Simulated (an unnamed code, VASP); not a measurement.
# Si2W: VASP beside the unnamed code

```
CELL_PARAMETERS angstrom
-3.22920 3.22920 7.86791
3.22920 -3.22920 7.86791
4.84380 4.84380 -11.80187
ATOMIC_POSITIONS crystal
Si 0.16726 0.16726 0.00000
Si 0.33274 0.33274 0.00000
Si 0.16726 0.16726 0.33333
Si 0.33274 0.33274 0.33333
Si 0.16726 0.16726 0.66667
Si 0.33274 0.33274 0.66667
Si 0.16726 0.66726 0.00000
Si 0.33274 0.83274 0.00000
Si 0.16726 0.66726 0.33333
Si 0.33274 0.83274 0.33333
Si 0.16726 0.66726 0.66667
Si 0.33274 0.83274 0.66667
Si 0.66726 0.16726 0.00000
Si 0.83274 0.33274 0.00000
Si 0.66726 0.16726 0.33333
Si 0.83274 0.33274 0.33333
Si 0.66726 0.16726 0.66667
Si 0.83274 0.33274 0.66667
Si 0.66726 0.66726 0.00000
Si 0.83274 0.83274 0.00000
Si 0.66726 0.66726 0.33333
Si 0.83274 0.83274 0.33333
Si 0.66726 0.66726 0.66667
Si 0.83274 0.83274 0.66667
W 0.00000 0.00000 0.00000
W 0.00000 0.00000 0.33333
W 0.00000 0.00000 0.66667
W 0.00000 0.50000 0.00000
W 0.00000 0.50000 0.33333
W 0.00000 0.50000 0.66667
W 0.50000 0.00000 0.00000
W 0.50000 0.00000 0.33333
W 0.50000 0.00000 0.66667
W 0.50000 0.50000 0.00000
W 0.50000 0.50000 0.33333
W 0.50000 0.50000 0.66667
```

Alike in both runs: task single point; functional PBE; k mesh 3 × 3 × 2; occupations methfessel-paxton of order 1, width 0.1 eV; no spin polarisation.

```csv
,VASP,unnamed code
version,VASP 6.6.1,unnamed code
potentials or method,"VASP PAW PBE potentials, release 64 (Si, W_sv)",plane-wave PAW DFT
plane-wave cutoff (eV),520,420
valence electrons in the cell,264,264
```

The unnamed code gave:

| Property | Result |
| --- | --- |
| rms of the force components (eV/Å) | 0.004 |

What did VASP give for the same quantities?

rms of the force components (eV/Å): 0.005.

The k mesh is coarse, so the values compare programs but aren't converged. Neither program's run includes spin-orbit coupling.

Cost of the runs:

- unnamed code: 2.8 s of wall time on 8 threads of an Intel Xeon 6975P-C (Granite Rapids), started by `dft run input.yaml --threads 8 --pin off --max-ram 19783MiB --backend cpu --events-out ev --progress --plain --runs-dir out`.

Each time is that of a single run on a shared host, so it is rough. A time includes anything else that the run computed. The unnamed code was a development build.
